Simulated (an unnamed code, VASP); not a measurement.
One calculation of P, two programs

```xyz
2
Lattice="-1.6915 2.5152 1.8589 1.6915 -2.5152 1.8589 1.6915 2.5152 -1.8589" Properties=species:S:1:pos:R:3 pbc="T T T"
P     0.0000    3.7727    0.1982
P     1.6915   -1.2576    1.6607
```

Alike in both runs: task single point; functional PBEsol; k mesh 20 × 20 × 20; occupations gaussian, width 0.15 eV; no spin polarisation.

|  | VASP | unnamed code |
| --- | --- | --- |
| version | VASP 6.6.1 | unnamed code |
| potentials or method | VASP PAW PBE potentials, release 64 (P) | scalar-relativistic, plane waves, PAW |
| plane-wave cutoff (eV) | 520 | 420 |
| valence electrons in the cell | 10 | 10 |

The unnamed code gave:

| Property | Result |
| --- | --- |
| gap on the k mesh at the Fermi level (eV) | none |
| pressure (GPa) | -0.8 |
| traceless stress, the component that is largest in VASP (GPa) | -0.99 |
| rms of the force components (eV/Å) | 0.239 |

Which values does VASP return?

gap on the k mesh at the Fermi level (eV): none; pressure (GPa): -0.8; traceless stress, the component that is largest in VASP (GPa): -0.86; rms of the force components (eV/Å): 0.219.

VASP's potentials were made for PBE, not for PBEsol. Atom by atom the forces differ by 0.021 eV/Å (rms over components). A gap of «none» marks a metal or a gap that the smearing closes. The functional is the same, so the differences come from potentials, cutoffs and numerics.

Run times:

- unnamed code: 18 s of wall time on 1 thread of an Intel Xeon Platinum 8488C (Sapphire Rapids), started by `dft run input.yaml --threads 1 --pin off --max-ram 2560MiB --backend cpu --events-out ev --progress --plain --runs-dir out`.

Each time is that of a single run on a host shared with other jobs, which can slow it. A time includes anything else that the run computed. The unnamed code was a development build.
